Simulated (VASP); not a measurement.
# InP: single point with LDA

Crystal: InP.

```
CELL_PARAMETERS angstrom
0.00000 2.88447 2.88447
2.88447 0.00000 2.88447
2.88447 2.88447 0.00000
ATOMIC_POSITIONS crystal
In 0.00000 0.00000 0.00000
P 0.25000 0.25000 0.25000
```

| Item | Value |
| --- | --- |
| Program | VASP 6.6.1 |
| Task | single point |
| Functional | LDA |
| Potentials or basis | VASP PAW LDA potentials, release 64 (In_d, P) |
| Cutoff | 500 eV |
| k mesh | 10 × 10 × 10 |
| Occupations | gaussian, width 0.01 eV |
| Spin | no spin polarisation |
| Dipole correction | no |
| Further INCAR settings | ALGO = Normal; EDIFF = 1e-06; NBANDS = 16 |

- Pressure: 2.3 GPa
- Band gap on the k mesh: 0.77 eV

Levels at points of the mesh, in eV from the valence-band top:
| k point | band 6 | band 7 | band 8 | band 9 | band 10 | band 11 | band 12 | band 13 |
| --- | --- | --- | --- | --- | --- | --- | --- | --- |
| (0.00, 0.00, 0.00) | -11.88 | 0.00 | 0.00 | 0.00 | 0.77 | 3.96 | 3.96 | 3.96 |
| (0.50, 0.00, 0.00) | -9.97 | -6.09 | -1.06 | -1.06 | 1.44 | 4.71 | 4.71 | 6.98 |
| (0.50, 0.50, 0.00) | -9.24 | -6.07 | -2.53 | -2.53 | 1.52 | 2.12 | 9.30 | 9.75 |

Wall time 31 s on 1 thread of Intel Xeon 8481C, on a shared host, peak memory 0.17 GiB.

Caveat: semilocal functionals underestimate gaps, and a narrow one can read as zero; spin-orbit coupling is left out, which moves the levels of the heavy elements.
